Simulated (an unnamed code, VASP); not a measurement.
## In4Sb3As: VASP beside the unnamed code

```
In Sb As
1.0
     6.52618    0.00000    0.00000
     0.00000    6.52618    0.00000
     0.00000    0.00000    6.52618
In Sb As
4 3 1
Direct
  0.24166 0.75833 0.24166
  0.24166 0.24166 0.75833
  0.75833 0.75833 0.75833
  0.75833 0.24166 0.24166
  0.00000 0.50000 0.50000
  0.50000 0.50000 0.00000
  0.50000 0.00000 0.50000
  0.00000 0.00000 0.00000
```

Alike in both runs: task relaxation of cell and atoms; functional PBE; k mesh 6 × 6 × 6; occupations gaussian, width 0.1 eV; no spin polarisation.

|  | VASP | unnamed code |
| --- | --- | --- |
| version | VASP 6.6.1 | unnamed code |
| potentials or method | VASP PAW PBE potentials, release 64 (In_d, Sb, As) | scalar-relativistic, plane waves, PAW |
| plane-wave cutoff (eV) | 600 | 420 |
| valence electrons in the cell | 72 | 112 |

```csv
,VASP,unnamed code,unnamed code less VASP
"gap on the k mesh at the Fermi level, each at its own relaxed structure (eV)",none,none,-
relaxed volume (Å³/atom),34.74,34.74,0.000
relaxed length of the cell vector where the two differ most in proportion (Å),6.526,6.526,0.0000
```

A gap of «none» marks a metal or a gap that the smearing closes. VASP's potentials hold 72 valence electrons a cell and the unnamed code's 112, so a difference there can come from the potentials and not from the codes.

Spin-orbit coupling is off throughout. Noted on VASP's run: the relaxation stopped at its first step, so nothing moved.

Time and hardware:

- unnamed code: 14 s of wall time on 4 threads of an Intel Xeon 6975P-C (Granite Rapids), started by `dft run input.yaml --threads 4 --pin off --max-ram 8192MiB --backend cpu --events-out ev --progress --plain --runs-dir out`.

Each run was timed once on a host shared with other jobs, which can slow it. The unnamed code's time covers its whole relaxation, of 2 steps. The unnamed code was a development build.
